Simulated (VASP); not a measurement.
# SiO2 in VASP: notebook

Runs on SiO2. Level: LDA. Tasks: single point, relaxation of cell and atoms.

All numbers are computed with VASP 6.6.1; they aren't measurements. Logs are shortened: lines on timing, memory, paths and dates and some standing lists are left out, and cuts for length are marked.

### Step 1. The cell of the first run

It takes space group C222_1 (No. 20, orthorhombic). The conventional cell has a = 4.865 Å, b = 8.751 Å, c = 8.603 Å, α = 90.00°, β = 90.00°, γ = 90.00°. Si (site symmetry 1) has 4 O at 1.57 to 1.61 Å within 2.1 Å. Within 2.1 Å of O (site symmetry 1) lie 2 Si at 1.57 to 1.59 Å. O (site symmetry 2) has 2 Si at 1.61 Å within 2.1 Å. O (site symmetry 2) has 2 Si at 1.61 Å within 2.1 Å.

### Step 2. Single point, LDA (uniaxial strain along a: -3.0 %)

The input, INCAR:

```
  PREC = Accurate
  ENCUT = 520
  EDIFF = 1E-7
  ISMEAR = 0
  SIGMA = 0.02
  LREAL = F
  LASPH = T
  NELM = 80
  ALGO = Normal
  ISIF = 2
  LWAVE = F
  LCHARG = T
  LELF = T
  LVHAR = T
  NBANDS = 44
```

The input, KPOINTS:

```
regular mesh
0
Gamma
  6 6 4
```

The input, POSCAR:

```
SiO2
1.0
    4.8645543521      0.0000000000      0.0000000000
   -2.4322771760      4.3756946952      0.0000000000
    0.0000000000      0.0000000000      8.6034863395
Si O
4 8
Direct
    0.6666666667      0.3333333333      0.9370471006
    0.6666666667      0.3333333333      0.5629528994
    0.3333333333      0.6666666667      0.0629528994
    0.3333333333      0.6666666667      0.4370471006
    0.0000000000      0.4120634518      0.0000000000
    0.4120634518      0.4120634518      0.5000000000
    0.5879365482      0.0000000000      0.5000000000
    0.5879365482      0.5879365482      0.0000000000
    0.0000000000      0.5879365482      0.5000000000
    0.6666666667      0.3333333333      0.7500000000
    0.3333333333      0.6666666667      0.2500000000
    0.4120634518      0.0000000000      0.0000000000
```

Potentials or basis: VASP PAW LDA potentials, release 64 (Si, O).

Command:

```console
> cat potpaw_LDA.64/Si/POTCAR potpaw_LDA.64/O/POTCAR > POTCAR
> mpirun -np 1 vasp_std > vasp.out
```

OUTCAR:

```text
PREC = Accurate
   ENCUT = 520
   EDIFF = 1E-7
   ISMEAR = 0
   LREAL = F
   LASPH = T
   NELM = 80
   ISIF = 2

 ion  position               nearest neighbor table
   1  0.667  0.333  0.937-   5 1.57   8 1.59  10 1.61  12 1.61   3 3.04   3 3.04   3 3.11
   2  0.667  0.333  0.563-   6 1.57   9 1.59  10 1.61   7 1.61   4 3.04   4 3.04   4 3.11
   3  0.333  0.667  0.063-   8 1.57   5 1.59  11 1.61  12 1.61   1 3.04   1 3.04   1 3.11
   4  0.333  0.667  0.437-   9 1.57   6 1.59  11 1.61   7 1.61   2 3.04   2 3.04   2 3.11
   5  0.000  0.412  0.000-   1 1.57   3 1.59
   6  0.412  0.412  0.500-   2 1.57   4 1.59
   7  0.588  0.000  0.500-   2 1.61   4 1.61
   8  0.588  0.588  0.000-   3 1.57   1 1.59
   9  0.000  0.588  0.500-   4 1.57   2 1.59
  10  0.667  0.333  0.750-   1 1.61   2 1.61
  11  0.333  0.667  0.250-   3 1.61   4 1.61
  12  0.412  0.000  0.000-   3 1.61   1 1.61

  LATTYP: Found a base centered orthorhombic cell.
 ALAT       =     4.8645543521
 B/A-ratio  =     1.7990115347
 C/A-ratio  =     1.7686073002

  Lattice vectors:

 A1 = (   2.4322771760,  -4.3756946952,   0.0000000000)
 A2 = (   2.4322771761,   4.3756946952,   0.0000000000)
 A3 = (   0.0000000000,   0.0000000000,   8.6034863395)

Analysis of symmetry for initial positions (statically):
=====================================================================
 Subroutine PRICEL returns:
 Original cell was already a primitive cell.

 Routine SETGRP: Setting up the symmetry group for a
 base centered orthorhombic supercell.

 Subroutine GETGRP returns: Found  4 space group operations
 (whereof  2 operations were pure point group operations)
 out of a pool of  8 trial point group operations.

The static configuration has the point symmetry C_2 .
 The point group associated with its full space group is D_2 .

Analysis of symmetry for dynamics (positions and initial velocities):
=====================================================================
 Subroutine PRICEL returns:
 Original cell was already a primitive cell.

 Routine SETGRP: Setting up the symmetry group for a
 base centered orthorhombic supercell.

 Subroutine GETGRP returns: Found  4 space group operations
 (whereof  2 operations were pure point group operations)
 out of a pool of  8 trial point group operations.

The dynamic configuration has the point symmetry C_2 .
 The point group associated with its full space group is D_2 .

 Subroutine INISYM returns: Found  4 space group operations
 (whereof  2 operations are pure point group operations),
 and found     1 'primitive' translations

----------------------------------------------------------------------------------------

                                     Primitive cell

  volume of cell :     183.1321

  direct lattice vectors                    reciprocal lattice vectors
     4.864554352  0.000000000  0.000000000     0.205568677  0.114267570  0.000000000
    -2.432277176  4.375694695  0.000000000     0.000000000  0.228535140  0.000000000
     0.000000000  0.000000000  8.603486339     0.000000000  0.000000000  0.116231951

  length of vectors
     4.864554352  5.006263709  8.603486339     0.235192598  0.228535140  0.116231951

  position of ions in fractional coordinates (direct lattice)
     0.666666667  0.333333333  0.937047101
     0.666666667  0.333333333  0.562952899
     0.333333333  0.666666667  0.062952899
     0.333333333  0.666666667  0.437047101
     0.000000000  0.412063452  0.000000000
     0.412063452  0.412063452  0.500000000
     0.587936548  0.000000000  0.500000000
     0.587936548  0.587936548  0.000000000
     0.000000000  0.587936548  0.500000000
     0.666666667  0.333333333  0.750000000
     0.333333333  0.666666667  0.250000000
     0.412063452  0.000000000  0.000000000

  ion indices of the primitive-cell ions
   primitive index   ion index
                 1           1
                 2           2
                 3           3
                 4           4
                 5           5
                 6           6
                 7           7
                 8           8
                 9           9
                10          10
                11          11
                12          12

----------------------------------------------------------------------------------------

 KPOINTS: regular mesh

Automatic generation of k-mesh.
 Grid dimensions read from file:
 generate k-points for:    6    6    4

 Generating k-lattice:

  Cartesian coordinates                     Fractional coordinates (reciprocal lattice)
     0.034261446  0.019044595  0.000000000     0.166666667 -0.000000000  0.000000000
     0.000000000  0.038089190  0.000000000     0.000000000  0.166666667  0.000000000
     0.000000000  0.000000000  0.029057988     0.000000000  0.000000000  0.250000000

  Length of vectors
     0.039198766  0.038089190  0.029057988

  Shift w.r.t. Gamma in fractional coordinates (k-lattice)
     0.000000000  0.000000000  0.000000000

[... 66 lines left out ...]
 non-spin polarized calculation
 Gauss-broadening in eV      SIGMA  =   0.02
  energy-cutoff  :      520.00
  volume of cell :      183.13
 maximum number of plane-waves:      4958
   NGX = 19   NGY = 19   NGZ = 31

 number of electron      63.9999984 magnetization

 Free energy of the ion-electron system (eV)
  ---------------------------------------------------
  ext. energy  EPLUGINS =         0.00000000
  ---------------------------------------------------
  free energy    TOTEN  =      -103.51784482 eV

  energy without entropy =     -103.51784482  energy(sigma->0) =     -103.51784482

 E-fermi :  -0.4037     XC(G=0):  -8.5465

 val. band max:       -0.5013518560   @ k =   0.0000   0.0000   0.2500
 cond. band min:       4.9526495658   @ k =   0.0000   0.0000   0.0000
 fundamental gap:      5.4540014218
 Fermi energy:        -0.4036959472

 k-point     1 :       0.0000    0.0000    0.0000
  band No.  band energies     occupation
      1     -19.9065      2.00000
      2     -19.5735      2.00000
      3     -18.1676      2.00000
      4     -17.7892      2.00000
      5     -17.7766      2.00000
      6     -17.6646      2.00000
[... 36 lines left out ...]
     43      11.1941      0.00000
     44      11.2689      0.00000

 k-point     2 :       0.1667    0.0000    0.0000
  band No.  band energies     occupation
      1     -19.8192      2.00000
      2     -19.4803      2.00000
      3     -18.3225      2.00000
      4     -17.9103      2.00000
      5     -17.7591      2.00000
      6     -17.6698      2.00000
[... 36 lines left out ...]
     43      10.6071      0.00000
     44      11.0128      0.00000

 k-point     3 :       0.3333    0.0000    0.0000
  band No.  band energies     occupation
      1     -19.5791      2.00000
      2     -19.2216      2.00000
      3     -18.6691      2.00000
      4     -18.2659      2.00000
      5     -17.7353      2.00000
      6     -17.6744      2.00000
[... 36 lines left out ...]
     43      10.5984      0.00000
     44      10.7499      0.00000

 k-point     4 :       0.5000    0.0000    0.0000
  band No.  band energies     occupation
      1     -19.3496      2.00000
      2     -18.9674      2.00000
      3     -18.9429      2.00000
      4     -18.5723      2.00000
      5     -17.7331      2.00000
      6     -17.6723      2.00000
[... 882 lines left out ...]
     43      10.3520      0.00000
     44      10.8143      0.00000

 k-point    23 :       0.0000    0.3333    0.2500
  band No.  band energies     occupation
      1     -19.6171      2.00000
      2     -19.3837      2.00000
      3     -18.4484      2.00000
      4     -18.0907      2.00000
      5     -17.8002      2.00000
      6     -17.7989      2.00000
[... 36 lines left out ...]
     43      10.7091      0.00000
     44      10.8478      0.00000

 k-point    24 :       0.1667    0.3333    0.2500
  band No.  band energies     occupation
      1     -19.4604      2.00000
      2     -19.2316      2.00000
      3     -18.6508      2.00000
      4     -18.3318      2.00000
      5     -17.7992      2.00000
      6     -17.7749      2.00000
[... 36 lines left out ...]
     43      10.3839      0.00000
     44      10.5626      0.00000

 [... further k-points ...]

------------------------ aborting loop because EDIFF is reached ----------------------------------------

  FORCE on cell =-STRESS in cart. coord.  units (eV):
  Direction    XX          YY          ZZ          XY          YZ          ZX
  --------------------------------------------------------------------------------------
  -------------------------------------------------------------------------------------
  Total       11.6364097      0.5900391     -1.2406169      0.0000000      0.0000000      0.0000000
  in kB      101.8040463      5.1621046    -10.8538478      0.0000000      0.0000000      0.0000000
  external PRESSURE =      32.0374344 kB  Pullay stress =       0.0000000 kB

 VOLUME and BASIS-vectors are now :
 -----------------------------------------------------------------------------
  energy-cutoff  :      520.00
  volume of cell :      183.13
      direct lattice vectors                 reciprocal lattice vectors
     4.864554352  0.000000000  0.000000000     0.205568677  0.114267570  0.000000000
    -2.432277176  4.375694695  0.000000000     0.000000000  0.228535140  0.000000000
     0.000000000  0.000000000  8.603486339     0.000000000  0.000000000  0.116231951

 POSITION                                       TOTAL-FORCE (eV/Angst)
 -----------------------------------------------------------------------------------
      2.43228      1.45856      8.06187        -0.835122     -0.894038     -0.871042
      2.43228      1.45856      4.84336         0.835122     -0.894038      0.871042
     -0.00000      2.91713      0.54161        -0.835122      0.894038      0.871042
     -0.00000      2.91713      3.76013         0.835122      0.894038     -0.871042
     -1.00225      1.80306      0.00000         0.954220      0.018620      0.320531
      1.00225      1.80306      4.30174        -0.954220      0.018620     -0.320531
      2.86005      0.00000      4.30174         0.123153      0.000000      0.000000
      1.43002      2.57263      0.00000         0.954220     -0.018620     -0.320531
     -1.43002      2.57263      4.30174        -0.954220     -0.018620      0.320531
      2.43228      1.45856      6.45261        -0.000000     -0.019223      0.000000
     -0.00000      2.91713      2.15087         0.000000      0.019223      0.000000
      2.00451      0.00000      0.00000        -0.123153      0.000000      0.000000
 -----------------------------------------------------------------------------------
    total drift:                                0.000000      0.000000      0.000011

  FREE ENERGIE OF THE ION-ELECTRON SYSTEM (eV)
  ---------------------------------------------------
  free  energy   TOTEN  =      -103.5178448170 eV

  energy  without entropy=     -103.5178448170  energy(sigma->0) =     -103.51784482
```

Run time: 3.5 min. Hardware: 1 thread of Intel Xeon Platinum 8488C (Sapphire Rapids), shared host; peak memory 0.37 GiB.

Results:

```
Free energy            : -103.5178 eV
Pressure               : 3.2 GPa
Largest force          : 1.502 eV/Å
Band gap on the k mesh : 5.45 eV (least direct gap 5.50 eV)
```

Forces on the atoms (eV/Å):
```
Si  -0.835 -0.894 -0.871
Si   0.835 -0.894  0.871
Si  -0.835  0.894  0.871
Si   0.835  0.894 -0.871
O    0.954  0.019  0.321
O   -0.954  0.019 -0.321
O    0.123  0.000  0.000
O    0.954 -0.019 -0.321
O   -0.954 -0.019  0.321
O    0.000 -0.019  0.000
O    0.000  0.019  0.000
O   -0.123  0.000  0.000
```

Levels at points of the mesh, in eV from the valence-band top:
```
           k point  band 30  band 31  band 32  band 33  band 34  band 35
(0.00, 0.00, 0.00)    -0.83    -0.08    -0.04     5.45     7.91     8.01
(0.50, 0.00, 0.00)    -0.79    -0.66    -0.04     7.77     8.18     8.57
(0.00, 0.50, 0.00)    -0.72    -0.69    -0.06     7.78     8.09     8.60
(0.00, 0.00, 0.50)    -0.67    -0.20    -0.20     6.25     6.25     9.04
(0.50, 0.00, 0.50)    -0.77    -0.38    -0.38     8.17     8.17     8.43
(0.00, 0.50, 0.50)    -0.73    -0.40    -0.40     8.16     8.16     8.40
```

Caveat: the cell differs from its parent crystal (uniaxial strain along a: -3.0 %); the cell stands under pressure; forces of over 1 eV/Å act on the atoms, so gaps and moduli don't describe the material at rest.

### Step 3. Relaxation of cell and atoms, LDA

This run uses another cell than the first one, of 15.87 Å³/atom.

The input, INCAR:

```
  ALGO = Normal
  EDIFF = 1E-6
  EDIFFG = -0.005
  ENCUT = 600
  IBRION = 2
  ISIF = 3
  ISMEAR = 0
  LASPH = T
  LCHARG = F
  LREAL = F
  LWAVE = F
  NELM = 80
  NSW = 100
  PREC = Accurate
  SIGMA = 0.02
```

The input, KPOINTS:

```
k-points
0
Gamma
  6 6 4
```

The input, POSCAR:

```
SiO2
1.0
    5.0690738885      0.0000000000      0.0000000000
   -2.5345369442      4.3899467611      0.0000000000
    0.0000000000      0.0000000000      8.5584885400
Si O
4 8
Direct
    0.6666666700      0.3333333300      0.9371258000
    0.6666666700      0.3333333300      0.5628742000
    0.3333333300      0.6666666700      0.0628742000
    0.3333333300      0.6666666700      0.4371258000
    0.0000000000      0.4212587400      0.0000000000
    0.4212587400      0.4212587400      0.5000000000
    0.5787412600      0.0000000000      0.5000000000
    0.5787412600      0.5787412600      0.0000000000
    0.0000000000      0.5787412600      0.5000000000
    0.6666666700      0.3333333300      0.7500000000
    0.3333333300      0.6666666700      0.2500000000
    0.4212587400      0.0000000000      0.0000000000
```

Potentials or basis: VASP PAW LDA potentials, release 64 (Si, O).

Command:

```console
> cat potpaw_LDA.64/Si/POTCAR potpaw_LDA.64/O/POTCAR > POTCAR
> mpirun -np 1 vasp_std > vasp.out
```

Run time: 20 min. Hardware: 1 thread of AMD EPYC 9R45 (Zen 5), shared host; peak memory 0.31 GiB.

The run converged. Its results:

| Property | Result |
| --- | --- |
| Free energy | -103.7500 eV |
| Relaxed volume | 15.49 Å³/atom |
| Relaxed cell | a = 5.011 Å, b = 5.011 Å, c = 8.545 Å, α = 90.00°, β = 90.00°, γ = 120.00° |
| Space group after relaxing (to 0.1 Å) | P6_322 (No. 182) |
| Energy gained by relaxing | 0.9 meV/atom |
| Ionic steps | 26 |
| Pressure after relaxing | 0.0 GPa |
| Band gap on the k mesh | 5.41 eV (least direct gap 5.48 eV) |

The path:
```
step  energy change (eV)  largest force (eV/Å)  pressure (GPa)  volume (Å³)
   1              0.0000                0.0427           -1.21       190.45
   2              0.0053                0.1350            1.69       187.17
   3             -0.0053                0.0294           -0.03       189.09
   4             -0.0053                0.0310           -0.01       189.06
   5             -0.0055                0.0289            0.01       188.98
   6             -0.0055                0.0654            0.01       188.91
   7             -0.0056                0.0637            0.01       188.89
   8             -0.0058                0.0589            0.01       188.84
   9             -0.0061                0.0494            0.00       188.75
  10             -0.0067                0.0304           -0.03       188.57
  11             -0.0078                0.0137           -0.08       188.20
  12             -0.0089                0.0791           -0.19       187.47
  13             -0.0090                0.1095           -0.25       187.15
  14             -0.0093                0.0947           -0.22       186.99
  15             -0.0098                0.0502           -0.15       186.52
  16             -0.0097                0.0410           -0.01       185.58
  17             -0.0099                0.0159           -0.06       186.05
  18             -0.0099                0.0142           -0.08       186.15
  19             -0.0100                0.0204           -0.04       186.08
  20             -0.0103                0.0392            0.07       185.88
  21             -0.0100                0.0772            0.33       185.47
  22             -0.0103                0.0476            0.15       185.78
  23             -0.0105                0.0215            0.10       185.78
  24             -0.0106                0.0137            0.05       185.79
  25             -0.0106                0.0110            0.06       185.78
  26             -0.0106                0.0012            0.00       185.83
```

Final structure:
```cif
data_structure
_symmetry_space_group_name_H-M 'P 1'
_symmetry_Int_Tables_number 1
_cell_length_a 5.0110
_cell_length_b 5.0110
_cell_length_c 8.5455
_cell_angle_alpha 90.000
_cell_angle_beta 90.000
_cell_angle_gamma 120.000
_cell_volume 185.83
loop_
_atom_site_label
_atom_site_type_symbol
_atom_site_fract_x
_atom_site_fract_y
_atom_site_fract_z
_atom_site_occupancy
Si1 Si 0.66667 0.33333 0.93697 1
Si2 Si 0.66667 0.33333 0.56303 1
Si3 Si 0.33333 0.66667 0.06303 1
Si4 Si 0.33333 0.66667 0.43697 1
O1 O 0.00000 0.41080 0.00000 1
O2 O 0.41080 0.41080 0.50000 1
O3 O 0.58920 0.00000 0.50000 1
O4 O 0.58920 0.58920 0.00000 1
O5 O 0.00000 0.58920 0.50000 1
O6 O 0.66667 0.33333 0.75000 1
O7 O 0.33333 0.66667 0.25000 1
O8 O 0.41080 0.00000 0.00000 1
```

Levels at points of the mesh, in eV from the valence-band top:
| k point | band 29 | band 30 | band 31 | band 32 | band 33 | band 34 | band 35 | band 36 |
| --- | --- | --- | --- | --- | --- | --- | --- | --- |
| (0.00, 0.00, 0.00) | -0.84 | -0.83 | -0.06 | -0.06 | 5.41 | 7.75 | 8.06 | 8.74 |
| (0.50, 0.00, 0.00) | -0.96 | -0.77 | -0.65 | -0.05 | 7.70 | 8.13 | 8.60 | 9.04 |
| (0.00, 0.00, 0.50) | -0.67 | -0.67 | -0.19 | -0.19 | 6.21 | 6.21 | 9.01 | 9.01 |
| (0.50, 0.00, 0.50) | -0.76 | -0.76 | -0.38 | -0.38 | 8.12 | 8.12 | 8.38 | 8.38 |

A k mesh can miss the band edges.
